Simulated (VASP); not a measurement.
# Mg (I4/mmm) in VASP: a series of runs

The runs below take Mg through electric field gradients, with LDA.

All numbers are computed with VASP 6.6.1; they aren't measurements. Logs are shortened: lines on timing, memory, paths and dates and some standing lists are left out, and cuts for length are marked.

## (1) The cell of the first run

The structure is tetragonal, space group I4/mmm (No. 139). The conventional cell has a = 2.983 Å, b = 2.983 Å, c = 2.953 Å, α = 90.00°, β = 90.00°, γ = 90.00°. Mg (site symmetry 4/mmm) has 14 Mg at 2.57 to 2.98 Å within 3.4 Å.

This isn't the form of Mg at room conditions, which is hcp.

## (2) Electric field gradients, LDA (equal xx and yy strain of +1 %)

Contents of INCAR:

```
SYSTEM = Mg
ALGO = Normal
EDIFF = 1E-8
ENCUT = 520
GGA = CA
GGA_COMPAT = .False.
ISIF = 2
ISMEAR = -1
LASPH = .True.
LCHARG = .False.
LEFG = .True.
LREAL = .False.
LWAVE = .False.
NBANDS = 7
NELM = 120
PREC = Accurate
SIGMA = 0.03
```

Contents of KPOINTS:

```
k-points
0
Gamma
  19 19 19
  0 0 0
```

Contents of POSCAR:

```
Mg
1.0
   -1.4912650000      1.4912650000      1.4765000000
    1.4912650000     -1.4912650000      1.4765000000
    1.4912650000      1.4912650000     -1.4765000000
Mg
1
Direct
    0.0000000000      0.0000000000      0.0000000000
```

Potentials or basis: VASP PAW LDA potentials, release 64 (Mg).

Started as:

```sh
$ cat potpaw_LDA.64/Mg/POTCAR > POTCAR
$ mpirun -np 1 vasp_std > vasp.out
```

OUTCAR:

```text
SYSTEM = Mg
   EDIFF = 1E-8
   ENCUT = 520
   GGA = CA
   ISIF = 2
   ISMEAR = -1
   LASPH = .True.
   LREAL = .False.
   NELM = 120
   PREC = Accurate

 ion  position               nearest neighbor table
   1  0.000  0.000  0.000-

  LATTYP: Found a body centered tetragonal cell.
 ALAT       =     2.9825300000
 C/A-ratio  =     0.9900990099

  Lattice vectors:

 A1 = (  -1.4912650000,   1.4912650000,   1.4765000000)
 A2 = (   1.4912650000,  -1.4912650000,   1.4765000000)
 A3 = (   1.4912650000,   1.4912650000,  -1.4765000000)

Analysis of symmetry for initial positions (statically):
=====================================================================
 Subroutine PRICEL returns:
 Original cell was already a primitive cell.

 Routine SETGRP: Setting up the symmetry group for a
 body centered tetragonal supercell.

 Subroutine GETGRP returns: Found 16 space group operations
 (whereof 16 operations were pure point group operations)
 out of a pool of 16 trial point group operations.

The static configuration has the point symmetry D_4h.

Analysis of symmetry for dynamics (positions and initial velocities):
=====================================================================
 Subroutine PRICEL returns:
 Original cell was already a primitive cell.

 Routine SETGRP: Setting up the symmetry group for a
 body centered tetragonal supercell.

 Subroutine GETGRP returns: Found 16 space group operations
 (whereof 16 operations were pure point group operations)
 out of a pool of 16 trial point group operations.

The dynamic configuration has the point symmetry D_4h.

 Subroutine INISYM returns: Found 16 space group operations
 (whereof 16 operations are pure point group operations),
 and found     1 'primitive' translations

----------------------------------------------------------------------------------------

                                     Primitive cell

  volume of cell :      13.1342

  direct lattice vectors                    reciprocal lattice vectors
    -1.491265000  1.491265000  1.476500000     0.000000000  0.335285814  0.338638673
     1.491265000 -1.491265000  1.476500000     0.335285814  0.000000000  0.338638673
     1.491265000  1.491265000 -1.476500000     0.335285814  0.335285814  0.000000000

  length of vectors
     2.574450398  2.574450398  2.574450398     0.476542472  0.476542472  0.474165746

  position of ions in fractional coordinates (direct lattice)
     0.000000000  0.000000000  0.000000000

  ion indices of the primitive-cell ions
   primitive index   ion index
                 1           1

----------------------------------------------------------------------------------------

 KPOINTS: k-points

Automatic generation of k-mesh.
 Grid dimensions read from file:
 generate k-points for:   19   19   19

 Generating k-lattice:

  Cartesian coordinates                     Fractional coordinates (reciprocal lattice)
     0.000000000  0.017646622  0.017823088     0.052631579  0.000000000  0.000000000
     0.017646622  0.000000000  0.017823088     0.000000000  0.052631579  0.000000000
     0.017646622  0.017646622  0.000000000     0.000000000  0.000000000  0.052631579

  Length of vectors
     0.025081183  0.025081183  0.024956092

  Shift w.r.t. Gamma in fractional coordinates (k-lattice)
     0.000000000  0.000000000  0.000000000

 Subroutine IBZKPT returns following result:
 ===========================================

 Found    550 irreducible k-points:

 Following reciprocal coordinates:
            Coordinates               Weight
  0.000000  0.000000  0.000000      1.000000
  0.052632  0.000000 -0.000000      8.000000
  0.105263  0.000000 -0.000000      8.000000
  0.157895  0.000000  0.000000      8.000000
  0.210526  0.000000 -0.000000      8.000000
  0.263158  0.000000  0.000000      8.000000
[... 16 lines left out ...]
 -0.315789  0.052632  0.000000     16.000000
 -0.263158  0.052632  0.000000     16.000000
 [... further k-points ...]
   k-points           NKPTS =    550   k-points in BZ     NKDIM =    550   number of bands    NBANDS=      7
   number of dos      NEDOS =    301   number of ions     NIONS =      1
   total plane-waves  NPLWV =   8000
   dimension x,y,z NGX =    20 NGY =   20 NGZ =   20
   dimension x,y,z NGXF=    40 NGYF=   40 NGZF=   40
   ions per type =               1
   NGX,Y,Z   is equivalent  to a cutoff of  12.92, 12.92, 12.92 a.u.
   NGXF,Y,Z  is equivalent  to a cutoff of  25.83, 25.83, 25.83 a.u.
 SYSTEM =  Mg
   PREC   = accura    normal or accurate (medium, high low for compatibility)
   ISTART =      0    job   : 0-new  1-cont  2-samecut
   ICHARG =      2    charge: 1-file 2-atom 10-const
   ISPIN  =      1    spin polarized calculation?
   LNONCOLLINEAR =      F non collinear calculations
   LSORBIT =      F    spin-orbit coupling
   LASPH  =      T    aspherical Exc in radial PAW
   ENCUT  =  520.0 eV  38.22 Ry    6.18 a.u.   4.79  4.79  4.79*2*pi/ulx,y,z
   NELM   =    120;   NELMIN=  2; NELMDL= -5     # of ELM steps
   EDIFF  = 0.1E-07   stopping-criterion for ELM
   LREAL  =      F    real-space projection
   EDIFFG = 0.1E-06   stopping-criterion for IOM
   NSW    =      0    number of steps for IOM
   IBRION =     -1    ionic relax: 0-MD 1-quasi-New 2-CG
   NFREE  =      0    steps in history (QN), initial steepest desc. (CG)
   ISIF   =      2    stress and relaxation
   ISYM   =      2    0-nonsym 1-usesym 2-fastsym
   POTIM  = 0.5000    time-step for ionic-motion
   TEBEG  =    0.0;   TEEND  =   0.0 temperature during run
   PSTRESS=    0.0 pullay stress
   NELECT =       2.0000    total number of electrons
   NUPDOWN=      -1.0000    fix difference up-down
   EMIN   =  10.00;   EMAX   =-10.00  energy-range for DOS
   EFERMI =   0.00;   METHOD = LEGACY
   ISMEAR =    -1;   SIGMA  =   0.03  broadening in eV -4-tet -1-fermi 0-gaus
   EFERMI_NEDOS =   21; number of points for ismear=-14 and -15
   IALGO  =     38    algorithm
   IMIX   =      4    mixing-type and parameters
     AMIX     =   0.40;   BMIX     =  1.00
     AMIX_MAG =   1.60;   BMIX_MAG =  1.00
  volume/ion in A,a.u.               =      13.13        88.63
  Fermi-wavevector in a.u.,A,eV,Ry     =   0.874213  1.652023 10.398224  0.764248
  Thomas-Fermi vector in A             =   1.993712
   LORBIT       =      0    0 simple, 1 ext, 2 COOP (PROOUT), +10 PAW based schemes
   GGA     = CA    functional components
   LHFCALC =     F    Hartree Fock is set to
   AEXX    =    0.0000 exact exchange contribution
   IVDW    =     0    specifies the selected vdW correction
   LEPSILON=     F    determine dielectric tensor
   LRPA    =     F    only Hartree local field effects (RPA)
 non-spin polarized calculation
  energy-cutoff  :      520.00
  volume of cell :       13.13
 maximum number of plane-waves:       370
   NGX =  9   NGY =  9   NGZ =  9

 number of electron       2.0000000 magnetization

 Free energy of the ion-electron system (eV)
  ---------------------------------------------------
  ext. energy  EPLUGINS =         0.00000000
  ---------------------------------------------------
  free energy    TOTEN  =        -0.89366379 eV

  energy without entropy =       -0.89269935  energy(sigma->0) =       -0.89318157

 E-fermi :   6.2588     XC(G=0): -10.6818

 val. band max:        6.2559156023   @ k =   0.3684   0.1579   0.1053
 cond. band min:       6.2858188791   @ k =   0.3158   0.3158   0.0526
 fundamental gap:      0.0299032768
 Fermi energy:         6.2588088919

 k-point     1 :       0.0000    0.0000    0.0000
  band No.  band energies     occupation
      1      -3.4896      2.00000
      2      23.1188      0.00000
      3      23.4045      0.00000
      4      23.4045      0.00000
      5      25.9794      0.00000
      6      26.3027      0.00000
      7      27.9706      0.00000

 k-point     2 :       0.0526    0.0000   -0.0000
  band No.  band energies     occupation
      1      -3.3942      2.00000
      2      22.5335      0.00000
      3      22.7057      0.00000
      4      23.1795      0.00000
      5      25.2316      0.00000
      6      25.5034      0.00000
      7      28.6712      0.00000
[... 201 lines left out ...]
 k-point    23 :      -0.3158    0.0526    0.0000
  band No.  band energies     occupation
      1      -0.6142      2.00000
      2      12.2260      0.00000
      3      17.5473      0.00000
      4      21.2087      0.00000
      5      22.0692      0.00000
      6      24.9586      0.00000
      7      29.9365      0.00000

 k-point    24 :      -0.2632    0.0526    0.0000
  band No.  band energies     occupation
      1      -1.5255      2.00000
      2      14.4148      0.00000
      3      18.3099      0.00000
      4      21.6326      0.00000
      5      22.6498      0.00000
      6      25.2070      0.00000
      7      29.5421      0.00000

 [... further k-points ...]

------------------------ aborting loop because EDIFF is reached ----------------------------------------

  FORCE on cell =-STRESS in cart. coord.  units (eV):
  Direction    XX          YY          ZZ          XY          YZ          ZX
  --------------------------------------------------------------------------------------
  -------------------------------------------------------------------------------------
  Total        4.2278194      4.2278194      4.2489830      0.0000000      0.0000000      0.0000000
  in kB      515.7318068    515.7318068    518.3134525      0.0000000      0.0000000      0.0000000
  external PRESSURE =     516.5923554 kB  Pullay stress =       0.0000000 kB

 VOLUME and BASIS-vectors are now :
 -----------------------------------------------------------------------------
  energy-cutoff  :      520.00
  volume of cell :       13.13
      direct lattice vectors                 reciprocal lattice vectors
    -1.491265000  1.491265000  1.476500000     0.000000000  0.335285814  0.338638673
     1.491265000 -1.491265000  1.476500000     0.335285814  0.000000000  0.338638673
     1.491265000  1.491265000 -1.476500000     0.335285814  0.335285814  0.000000000

 POSITION                                       TOTAL-FORCE (eV/Angst)
 -----------------------------------------------------------------------------------
      0.00000      0.00000      0.00000        -0.000000     -0.000000      0.000000
 -----------------------------------------------------------------------------------
    total drift:                                0.000000      0.000000     -0.000000

  FREE ENERGIE OF THE ION-ELECTRON SYSTEM (eV)
  ---------------------------------------------------
  free  energy   TOTEN  =        -0.8936637935 eV

  energy  without entropy=       -0.8926993508  energy(sigma->0) =       -0.89318157

 Electric field gradients (V/A^2)
---------------------------------------------------------------------
 ion       V_xx      V_yy      V_zz      V_xy      V_xz      V_yz
---------------------------------------------------------------------
   1       0.159     0.159    -0.319    -0.000    -0.000    -0.000
---------------------------------------------------------------------

 Electric field gradients after diagonalization (V/A^2)
 (convention: |V_zz| > |V_xx| > |V_yy|)
----------------------------------------------------------------------
 ion       V_xx      V_yy      V_zz     asymmetry (V_yy - V_xx)/ V_zz
----------------------------------------------------------------------
   1       0.159     0.159    -0.319       0.000
----------------------------------------------------------------------

           NMR quadrupolar parameters

 Cq : quadrupolar parameter    Cq=e*Q*V_zz/h
 eta: asymmetry parameters     (V_yy - V_xx)/ V_zz
 Q  : nuclear electric quadrupole moment in mb (millibarn)
----------------------------------------------------------------------
 ion       Cq(MHz)       eta       Q (mb)
----------------------------------------------------------------------
   1      -0.001       0.000       1.000
----------------------------------------------------------------------
```

It took 27 s on 1 thread of Intel Xeon (Emerald Rapids), shared host; peak memory 0.16 GiB.

What came out:

```yaml
Free_energy: -0.8937 eV
Pressure: 51.7 GPa
Band_gap_on_the_k_mesh: zero (bands 1 and 2 overlap by 4.39 eV)
Largest_electric_field_gradient_by_atom: Mg -0.3 V/Å²
```

Stress tensor (GPa, compression positive):
```
51.57  0.00  0.00
 0.00 51.57  0.00
 0.00  0.00 51.83
```

Levels at points of the mesh, in eV from the Fermi level:
```
           k point  band 1  band 2  band 3  band 4  band 5  band 6
(0.00, 0.00, 0.00)   -9.75   16.86   17.15   17.15   19.72   20.04
```

Electric field gradients, principal values (V/Å²):
```tsv
atom	least	middle	greatest (by size)
1 Mg	0.159	0.159	-0.319
```

Caveat: the cell differs from its parent crystal (equal xx and yy strain of +1 %); the cell stands under pressure; without QUAD_EFG the Cq values of the log hold for a quadrupole moment of 1 mb, not for the nuclei.

[end of part 1 of 2]

The gap in the log of VASP goes by the Fermi energy; the results here count the filled bands.